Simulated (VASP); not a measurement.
SrB:

```xyz
4
Lattice="3.8461 0.0000 0.0000 0.0000 3.8461 0.0000 0.0000 0.0000 4.9285" Properties=species:S:1:pos:R:3 pbc="T T T"
Sr    0.0000    1.9231    1.1600
Sr    1.9231    0.0000    3.7685
B     1.9231    1.9231    0.0000
B     0.0000    0.0000    0.0000
```

The cell was generated, and may not be a known phase.

- Program: VASP 6.6.1
- Task: relaxation of cell and atoms
- Functional: PBE
- Potentials or basis: VASP PAW PBE potentials, release 64 (Sr_sv, B)
- Cutoff: 600 eV
- k mesh: 4 × 4 × 4
- Occupations: gaussian, width 0.1 eV
- Spin: no spin polarisation

At the start: pressure 40.1 GPa; volume 18.23 Å³/atom.

Task: Where does the relaxation end?

Result: Over 26 steps the energy falls by 1596.9 meV/atom and the volume is 21.27 Å³/atom (+16.7 %); space group P4/nmm (No. 129, to 0.1 Å) before and after.

Step by step:
| step | energy change (eV) | largest force (eV/Å) | pressure (GPa) | volume (Å³) |
| --- | --- | --- | --- | --- |
| 1 | 0.0000 | 7.5666 | 40.14 | 72.91 |
| 2 | -4.1619 | 0.9590 | -4.59 | 132.46 |
| 3 | -4.6856 | 0.0870 | 0.21 | 108.62 |
| 4 | -4.6866 | 0.0018 | -0.23 | 109.87 |
| 5 | -4.7359 | 0.0594 | -0.31 | 109.73 |
| 6 | -4.9068 | 0.2982 | -0.50 | 108.96 |
| 7 | -5.2739 | 0.8110 | -0.55 | 105.76 |
| 8 | -5.2474 | 1.3836 | 1.97 | 92.05 |
| 9 | -5.5151 | 1.2175 | 0.20 | 100.32 |
| 10 | -5.5148 | 1.2743 | 0.45 | 98.96 |
| 11 | -5.5455 | 1.2049 | -0.01 | 99.10 |
| 12 | -5.5659 | 1.0796 | -0.73 | 99.23 |
| 13 | -5.6229 | 1.0461 | -0.82 | 98.69 |
| 14 | -5.7854 | 0.9340 | -1.07 | 97.05 |
| 15 | -6.0600 | 0.6709 | -1.40 | 93.79 |
| 16 | -6.3184 | 0.1524 | -0.58 | 87.34 |
| 17 | -6.3206 | 0.1159 | -0.35 | 86.68 |
| 18 | -6.3652 | 0.1239 | 0.56 | 84.66 |
| 19 | -6.3714 | 0.1196 | 1.12 | 83.61 |
| 20 | -6.3788 | 0.0690 | -0.51 | 86.38 |
| 21 | -6.3811 | 0.0850 | 0.00 | 85.46 |
| 22 | -6.3845 | 0.0636 | -0.20 | 85.80 |
| 23 | -6.3849 | 0.0541 | -0.29 | 85.96 |
| 24 | -6.3863 | 0.0433 | 0.17 | 85.08 |
| 25 | -6.3863 | 0.0437 | 0.16 | 85.11 |
| 26 | -6.3876 | 0.0321 | 0.15 | 85.10 |

Final structure:
```
Sr B
1.0
     4.88510    0.00000    0.00000
     0.00000    4.88510    0.00000
     0.00000    0.00000    3.56586
Sr B
2 2
Cartesian
  0.0000 2.4425 1.7512
  2.4425 0.0000 1.8147
  2.4425 2.4425 0.0000
  0.0000 0.0000 0.0000
```

Caveat: the k points lie up to 0.44 Å⁻¹ apart in the final cell, too coarse for converged energies and pressures of a metal; the volume moved by over 15 % at a fixed basis, so the end points are rough.

Time and hardware: the PBE cell relaxation behind this (4 atoms in its input) took 3.8 min (wall time) on one MPI rank of Intel Xeon 6975P-C (Granite Rapids). Launch command: `mpirun -np 1 vasp_std > vasp.out`. The host was shared with other jobs.
